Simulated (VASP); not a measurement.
YbB2, 3 atoms in the cell. It takes space group P6/mmm (No. 191, hexagonal). The conventional cell has a = 3.315 Å, b = 3.315 Å, c = 3.979 Å, α = 90.00°, β = 90.00°, γ = 120.00°. Yb (site symmetry 6/mmm) has 12 B at 2.76 Å and 6 Yb at 3.31 Å within 3.6 Å. B (site symmetry -6m2) has 3 B at 1.91 Å within 2.5 Å. 

* Program: VASP 6.6.1
* Task: single point
* Functional: PBE
* Potentials or basis: VASP PAW PBE potentials, release 64 (Yb, B)
* Cutoff: 520 eV
* k mesh: 15 × 15 × 12
* Occupations: gaussian, width 0.1 eV
* Spin: no spin polarisation
* Dipole correction: no
* Further INCAR settings: ALGO = Normal; EDIFF = 1e-06; NBANDS = 22

Potentials or basis: VASP PAW PBE potentials, release 64 (Yb, B).

Command:

```bash
$ cat potpaw_PBE.64/Yb/POTCAR potpaw_PBE.64/B/POTCAR > POTCAR
$ mpirun -np 1 vasp_std > vasp.out
```

Hardware: 1 thread of Intel(R) Xeon(R) 6975P-C (Granite Rapids), with other jobs on the host.

Task: Estimate the wall time of this run.

Result: It took 8.6 min on 1 thread of Intel(R) Xeon(R) 6975P-C (Granite Rapids), on a shared host, peak memory 0.31 GiB. Counts: scf iterations 34, k points 189.
